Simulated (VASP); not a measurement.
# Ge (a cell with a defect) in VASP: single point with PBE+D3(BJ)

Aim: the single point of Ge (a cell with a defect) with PBE+D3(BJ).

Program: VASP 6.6.1. These are calculated values, not measurements. Logs are shortened: lines on timing, memory, paths and dates and some standing lists are left out, and cuts for length are marked.

## 1. The cell of the first run

The cell holds a defect, 17 atoms: a = 8.004 Å, b = 8.004 Å, c = 8.004 Å, α = 60.00°, β = 60.00°, γ = 60.00°.

## 2. Single point, PBE+D3(BJ)

Contents of INCAR:

```
SYSTEM = Ge
ALGO = Normal ; EDIFF = 1E-6
ENCUT = 520 ; GGA = PE
ISIF = 2 ; ISMEAR = -1
IVDW = 12 ; LASPH = .True.
LCHARG = .True. ; LELF = .True.
LREAL = Auto ; LVHAR = .True.
LWAVE = .False. ; NBANDS = 133
NELM = 100 ; PREC = Accurate
SIGMA = 0.05
```

Contents of KPOINTS:

```
k-points
0
Gamma
  2 2 2
  0 0 0
```

Contents of POSCAR:

```
Ge
1.0
    0.0000000000      5.6600000000      5.6600000000
    5.6600000000      0.0000000000      5.6600000000
    5.6600000000      5.6600000000      0.0000000000
Ge
17
Direct
    0.0277296820     -0.0213692580      0.0153268551
    0.1256537102      0.1684982332      0.0934982332
   -0.1080565371      0.0545936396      0.5070671378
    0.1229593640      0.0526413428      0.6301501767
   -0.0468551237      0.5151236749      0.0626678445
    0.0919346290      0.6185777385      0.1992137809
   -0.0638869258      0.4371554770      0.6014664311
    0.0272438163      0.6725971731      0.6865901060
    0.4857332155     -0.0591254417      0.0891077739
    0.6462190813      0.0789575972      0.1579328622
    0.4850176678     -0.0292579505      0.5269434629
    0.4758127208      0.1588692580      0.7057597173
    0.4453533569      0.4378268551      0.0359010601
    0.6142049470      0.5390282686      0.1718727915
    0.3932597173      0.5289840989      0.4908038869
    0.5623674912      0.5475265018      0.6816431095
    0.6281713781      0.7638427562      0.7981007067
```

Potentials or basis: VASP PAW PBE potentials, release 64 (Ge_d).

Run with:

```console
$ cat potpaw_PBE.64/Ge_d/POTCAR > POTCAR
$ mpirun -np 1 vasp_std > vasp.out
```

OUTCAR:

```text
SYSTEM = Ge
   EDIFF = 1E-6
   ENCUT = 520
   GGA = PE
   ISIF = 2
   ISMEAR = -1
   IVDW = 12
   LASPH = .True.
   LREAL = Auto
   NELM = 100
   PREC = Accurate
 IVDW          = 12

 ion  position               nearest neighbor table
   1  0.028  0.979  0.015-   6 2.40   2 2.44  10 2.50   4 2.59
   2  0.126  0.168  0.093-   5 2.34   1 2.44   9 2.52   3 2.79
   3  0.892  0.055  0.507-   4 2.48   8 2.54  12 2.75   2 2.79
   4  0.123  0.053  0.630-  11 2.40   3 2.48   1 2.59   7 2.61
   5  0.953  0.515  0.063-  14 2.33   2 2.34   6 2.48   8 2.48
   6  0.092  0.619  0.199-   1 2.40  13 2.43   5 2.48   7 2.67
   7  0.936  0.437  0.601-  16 2.48   4 2.61   6 2.67   8 2.78
   8  0.027  0.673  0.687-   5 2.48  15 2.49   3 2.54  17 2.65   7 2.78
   9  0.486  0.941  0.089-  10 2.43   2 2.52  14 2.66  12 2.69  17 2.79
  10  0.646  0.079  0.158-  11 2.43   9 2.43  13 2.44   1 2.50
  11  0.485  0.971  0.527-   4 2.40  17 2.40  10 2.43  12 2.50  16 2.80
  12  0.476  0.159  0.706-  15 2.50  11 2.50  17 2.60   9 2.69   3 2.75
  13  0.445  0.438  0.036-  16 2.32   6 2.43  10 2.44  14 2.67
  14  0.614  0.539  0.172-  15 2.25   5 2.33  17 2.59   9 2.66  13 2.67
  15  0.393  0.529  0.491-  14 2.25   8 2.49  12 2.50  16 2.59
  16  0.562  0.548  0.682-  13 2.32   7 2.48  15 2.59  17 2.68  11 2.80
  17  0.628  0.764  0.798-  11 2.40  14 2.59  12 2.60   8 2.65  16 2.68   9 2.79

  LATTYP: Found a face centered cubic cell.
 ALAT       =    11.3200000000

  Lattice vectors:

 A1 = (   0.0000000000,   5.6600000000,   5.6600000000)
 A2 = (   5.6600000000,   0.0000000000,   5.6600000000)
 A3 = (   5.6600000000,   5.6600000000,   0.0000000000)

Analysis of symmetry for initial positions (statically):
=====================================================================
 Subroutine PRICEL returns:
 Original cell was already a primitive cell.

 Routine SETGRP: Setting up the symmetry group for a
 face centered cubic supercell.

 Subroutine GETGRP returns: Found  1 space group operations
 (whereof  1 operations were pure point group operations)
 out of a pool of 48 trial point group operations.

The static configuration has the point symmetry C_1 .

Analysis of symmetry for dynamics (positions and initial velocities):
=====================================================================
 Subroutine PRICEL returns:
 Original cell was already a primitive cell.

 Routine SETGRP: Setting up the symmetry group for a
 face centered cubic supercell.

 Subroutine GETGRP returns: Found  1 space group operations
 (whereof  1 operations were pure point group operations)
 out of a pool of 48 trial point group operations.

The dynamic configuration has the point symmetry C_1 .

 Subroutine INISYM returns: Found  1 space group operations
 (whereof  1 operations are pure point group operations),
 and found     1 'primitive' translations

----------------------------------------------------------------------------------------

                                     Primitive cell

  volume of cell :     362.6430

  direct lattice vectors                    reciprocal lattice vectors
     0.000000000  5.660000000  5.660000000    -0.088339223  0.088339223  0.088339223
     5.660000000  0.000000000  5.660000000     0.088339223 -0.088339223  0.088339223
     5.660000000  5.660000000  0.000000000     0.088339223  0.088339223 -0.088339223

  length of vectors
     8.004448763  8.004448763  8.004448763     0.153008022  0.153008022  0.153008022

  position of ions in fractional coordinates (direct lattice)
     0.027729682  0.978630742  0.015326855
     0.125653710  0.168498233  0.093498233
     0.891943463  0.054593640  0.507067138
     0.122959364  0.052641343  0.630150177
     0.953144876  0.515123675  0.062667844
     0.091934629  0.618577739  0.199213781
[... 9 lines left out ...]
     0.562367491  0.547526502  0.681643110
     0.628171378  0.763842756  0.798100707

  ion indices of the primitive-cell ions
   primitive index   ion index
                 1           1
                 2           2
                 3           3
                 4           4
                 5           5
                 6           6
[... 9 lines left out ...]
                16          16
                17          17

----------------------------------------------------------------------------------------

 KPOINTS: k-points

Automatic generation of k-mesh.
 Grid dimensions read from file:
 generate k-points for:    2    2    2

 Generating k-lattice:

  Cartesian coordinates                     Fractional coordinates (reciprocal lattice)
    -0.044169611  0.044169611  0.044169611     0.500000000  0.000000000  0.000000000
     0.044169611 -0.044169611  0.044169611     0.000000000  0.500000000  0.000000000
     0.044169611  0.044169611 -0.044169611     0.000000000  0.000000000  0.500000000

  Length of vectors
     0.076504011  0.076504011  0.076504011

  Shift w.r.t. Gamma in fractional coordinates (k-lattice)
     0.000000000  0.000000000  0.000000000

 Subroutine IBZKPT returns following result:
 ===========================================

 Found      8 irreducible k-points:

 Following reciprocal coordinates:
            Coordinates               Weight
  0.000000  0.000000  0.000000      1.000000
  0.500000  0.000000  0.000000      1.000000
  0.000000  0.500000  0.000000      1.000000
  0.000000  0.000000  0.500000      1.000000
  0.500000  0.500000  0.500000      1.000000
  0.500000  0.500000  0.000000      1.000000
  0.000000  0.500000  0.500000      1.000000
  0.500000  0.000000  0.500000      1.000000
   k-points           NKPTS =      8   k-points in BZ     NKDIM =      8   number of bands    NBANDS=    133
   number of dos      NEDOS =    301   number of ions     NIONS =     17
   total plane-waves  NPLWV = 216000
   dimension x,y,z NGX =    60 NGY =   60 NGZ =   60
   dimension x,y,z NGXF=   120 NGYF=  120 NGZF=  120
   ions per type =              17
   NGX,Y,Z   is equivalent  to a cutoff of  12.46, 12.46, 12.46 a.u.
   NGXF,Y,Z  is equivalent  to a cutoff of  24.92, 24.92, 24.92 a.u.
 SYSTEM =  Ge
   PREC   = accura    normal or accurate (medium, high low for compatibility)
   ISTART =      0    job   : 0-new  1-cont  2-samecut
   ICHARG =      2    charge: 1-file 2-atom 10-const
   ISPIN  =      1    spin polarized calculation?
   LNONCOLLINEAR =      F non collinear calculations
   LSORBIT =      F    spin-orbit coupling
   LASPH  =      T    aspherical Exc in radial PAW
   ENCUT  =  520.0 eV  38.22 Ry    6.18 a.u.  14.88 14.88 14.88*2*pi/ulx,y,z
   NELM   =    100;   NELMIN=  2; NELMDL= -5     # of ELM steps
   EDIFF  = 0.1E-05   stopping-criterion for ELM
   LREAL  =      T    real-space projection
   EDIFFG = 0.1E-04   stopping-criterion for IOM
   NSW    =      0    number of steps for IOM
   IBRION =     -1    ionic relax: 0-MD 1-quasi-New 2-CG
   NFREE  =      0    steps in history (QN), initial steepest desc. (CG)
   ISIF   =      2    stress and relaxation
   ISYM   =      2    0-nonsym 1-usesym 2-fastsym
   POTIM  = 0.5000    time-step for ionic-motion
   TEBEG  =    0.0;   TEEND  =   0.0 temperature during run
   PSTRESS=    0.0 pullay stress
   NELECT =     238.0000    total number of electrons
   NUPDOWN=      -1.0000    fix difference up-down
   EMIN   =  10.00;   EMAX   =-10.00  energy-range for DOS
   EFERMI =   0.00;   METHOD = LEGACY
   ISMEAR =    -1;   SIGMA  =   0.05  broadening in eV -4-tet -1-fermi 0-gaus
   EFERMI_NEDOS =   21; number of points for ismear=-14 and -15
   IALGO  =     38    algorithm
   IMIX   =      4    mixing-type and parameters
     AMIX     =   0.40;   BMIX     =  1.00
     AMIX_MAG =   1.60;   BMIX_MAG =  1.00
  volume/ion in A,a.u.               =      21.33       143.96
  Fermi-wavevector in a.u.,A,eV,Ry     =   1.422681  2.688476 27.538462  2.024020
  Thomas-Fermi vector in A             =   2.543359
   LORBIT       =      0    0 simple, 1 ext, 2 COOP (PROOUT), +10 PAW based schemes
   GGA     = PE    functional components
   LHFCALC =     F    Hartree Fock is set to
   AEXX    =    0.0000 exact exchange contribution
   IVDW    =    12    specifies the selected vdW correction
   LEPSILON=     F    determine dielectric tensor
   LRPA    =     F    only Hartree local field effects (RPA)
 non-spin polarized calculation
  energy-cutoff  :      520.00
  volume of cell :      362.64
 maximum number of plane-waves:      9841
 NGX is ok and might be reduce to    60

 number of electron     237.9999990 magnetization

 Free energy of the ion-electron system (eV)
  ---------------------------------------------------
  ext. energy  EPLUGINS =         0.00000000
  ---------------------------------------------------
  free energy    TOTEN  =       -69.82845605 eV

  energy without entropy =      -69.78504753  energy(sigma->0) =      -69.80675179

 E-fermi :   5.3820     XC(G=0): -10.3399

 val. band max:        5.3326620606   @ k =   0.0000   0.0000   0.0000
 cond. band min:       5.4023331934   @ k =   0.5000   0.0000   0.5000
 fundamental gap:      0.0696711328
 Fermi energy:         5.3819788039

 k-point     1 :       0.0000    0.0000    0.0000
  band No.  band energies     occupation
      1     -19.6500      2.00000
      2     -19.6117      2.00000
      3     -19.5779      2.00000
      4     -19.5628      2.00000
      5     -19.5516      2.00000
      6     -19.5453      2.00000
[... 123 lines left out ...]
    130       7.3734      0.00000
    131       7.6016      0.00000

 k-point     2 :       0.5000    0.0000    0.0000
  band No.  band energies     occupation
      1     -19.6526      2.00000
      2     -19.6096      2.00000
      3     -19.5805      2.00000
      4     -19.5609      2.00000
      5     -19.5512      2.00000
      6     -19.5454      2.00000
[... 123 lines left out ...]
    130       8.5487      0.00000
    131       8.7909      0.00000

 k-point     3 :       0.0000    0.5000    0.0000
  band No.  band energies     occupation
      1     -19.6493      2.00000
      2     -19.6135      2.00000
      3     -19.5784      2.00000
      4     -19.5616      2.00000
      5     -19.5524      2.00000
      6     -19.5450      2.00000
[... 123 lines left out ...]
    130       8.6048      0.00000
    131       8.7136      0.00000

 k-point     4 :       0.0000    0.0000    0.5000
  band No.  band energies     occupation
      1     -19.6507      2.00000
      2     -19.6126      2.00000
      3     -19.5824      2.00000
      4     -19.5602      2.00000
      5     -19.5503      2.00000
      6     -19.5443      2.00000
[... 123 lines left out ...]
    130       8.6617      0.00000
    131       8.7830      0.00000

 k-point     5 :       0.5000    0.5000    0.5000
  band No.  band energies     occupation
      1     -19.6485      2.00000
      2     -19.6140      2.00000
      3     -19.5803      2.00000
      4     -19.5636      2.00000
      5     -19.5527      2.00000
      6     -19.5442      2.00000
[... 123 lines left out ...]
    130       8.4509      0.00000
    131       8.7396      0.00000

 k-point     6 :       0.5000    0.5000    0.0000
  band No.  band energies     occupation
      1     -19.6522      2.00000
      2     -19.6109      2.00000
      3     -19.5810      2.00000
      4     -19.5602      2.00000
      5     -19.5516      2.00000
      6     -19.5452      2.00000
[... 123 lines left out ...]
    130       8.9773      0.00000
    131       9.1611      0.00000

 k-point     7 :       0.0000    0.5000    0.5000
  band No.  band energies     occupation
      1     -19.6512      2.00000
      2     -19.6113      2.00000
      3     -19.5827      2.00000
      4     -19.5621      2.00000
      5     -19.5516      2.00000
      6     -19.5443      2.00000
[... 123 lines left out ...]
    130       8.8124      0.00000
    131       8.9237      0.00000

 k-point     8 :       0.5000    0.0000    0.5000
  band No.  band energies     occupation
      1     -19.6478      2.00000
      2     -19.6157      2.00000
      3     -19.5806      2.00000
      4     -19.5614      2.00000
      5     -19.5514      2.00000
      6     -19.5438      2.00000
[... 123 lines left out ...]
    130       8.7670      0.00000
    131       9.1643      0.00000
 [bands above 131 left out]

------------------------ aborting loop because EDIFF is reached ----------------------------------------

 Edisp (eV)   -5.33686

 E8    (eV) :    -2.3821

  FORCE on cell =-STRESS in cart. coord.  units (eV):
  Direction    XX          YY          ZZ          XY          YZ          ZX
  --------------------------------------------------------------------------------------
  -------------------------------------------------------------------------------------
  Total      12.77940    12.77101    12.49400     0.08996    -2.56950    -2.16638
  in kB      56.46011    56.42306    55.19921     0.39745   -11.35222    -9.57120
  external pressure =       56.03 kB  Pullay stress =        0.00 kB

 VOLUME and BASIS-vectors are now :
 -----------------------------------------------------------------------------
  energy-cutoff  :      520.00
  volume of cell :      362.64
      direct lattice vectors                 reciprocal lattice vectors
     0.000000000  5.660000000  5.660000000    -0.088339223  0.088339223  0.088339223
     5.660000000  0.000000000  5.660000000     0.088339223 -0.088339223  0.088339223
     5.660000000  5.660000000  0.000000000     0.088339223  0.088339223 -0.088339223

 POSITION                                       TOTAL-FORCE (eV/Angst)
 -----------------------------------------------------------------------------------
      5.62580      0.24370      5.69600        -0.196220     -1.068860      0.362284
      1.48290      1.24040      1.66490        -0.567826      1.166128     -0.955450
      3.17900      7.91840      5.35740        -0.061584     -0.363762      0.342698
      3.86460      4.26260      0.99390         1.186046     -0.089618     -0.388552
      3.27030      5.74950      8.31040         0.080397      0.273352      1.582311
      4.62870      1.64790      4.02150         0.308364      0.905215     -1.254447
[... 9 lines left out ...]
      6.95710      7.04110      6.28200        -1.106315     -1.591697      0.868424
      8.84060      8.07270      7.87880        -0.117595      1.305529      0.218572
 -----------------------------------------------------------------------------------
    total drift:                                0.006186     -0.000332     -0.001698

  FREE ENERGIE OF THE ION-ELECTRON SYSTEM (eV)
  ---------------------------------------------------
  free  energy   TOTEN  =       -75.1653170207 eV

  energy  without entropy=      -75.1219085035  energy(sigma->0) =      -75.14361276
```

Run time: 23 min. Hardware: 1 thread of Intel Xeon (Emerald Rapids), shared host; peak memory 0.6 GiB.

What came out:

```
Free energy                : -75.1653 eV
Pressure                   : 5.6 GPa
Largest force              : 2.275 eV/Å
Band gap on the k mesh     : zero (bands 119 and 120 overlap by 0.53 eV)
Dispersion energy per atom : -0.314 eV
```

Forces in eV/Å, atoms in the order of the input:
```
Ge  -0.196 -1.069  0.362
Ge  -0.568  1.166 -0.955
Ge  -0.062 -0.364  0.343
Ge   1.186 -0.090 -0.389
Ge   0.080  0.273  1.582
Ge   0.308  0.905 -1.254
Ge  -0.611  0.201  1.029
Ge  -0.373 -0.533 -0.416
Ge   0.101 -0.151 -0.514
Ge  -0.255  0.290  0.375
Ge  -0.771 -1.153 -0.151
Ge   0.310  0.147  0.370
Ge   0.934  0.942 -0.576
Ge  -0.806 -1.134 -0.085
Ge   1.947  0.855 -0.808
Ge  -1.106 -1.592  0.868
Ge  -0.118  1.306  0.219
```

Stress tensor (GPa, compression positive):
```
 5.65  0.04 -0.96
 0.04  5.64 -1.14
-0.96 -1.14  5.52
```

Levels at points of the mesh, in eV from the Fermi level:
```csv
k point,band 117,band 118,band 119,band 120,band 121,band 122
"(0.00, 0.00, 0.00)",-0.51,-0.40,-0.23,-0.13,-0.05,0.05
"(0.50, 0.00, 0.00)",-0.52,-0.38,-0.19,-0.16,0.30,0.56
"(0.00, 0.50, 0.00)",-0.68,-0.49,-0.17,0.44,0.53,0.73
"(0.00, 0.00, 0.50)",-0.65,-0.38,-0.06,0.30,0.46,0.62
"(0.50, 0.50, 0.50)",-0.68,-0.35,-0.19,0.20,0.48,0.70
"(0.50, 0.50, 0.00)",-0.89,-0.39,0.25,0.29,1.07,1.39
"(0.00, 0.50, 0.50)",-0.88,-0.71,0.38,0.53,1.00,1.31
"(0.50, 0.00, 0.50)",-0.84,-0.48,0.02,0.52,0.96,1.16
```

Caveat: the k points lie up to 0.48 Å⁻¹ apart, too coarse for converged energies and pressures of a metal.

The gap in the log of VASP goes by the Fermi energy; the results here count the filled bands.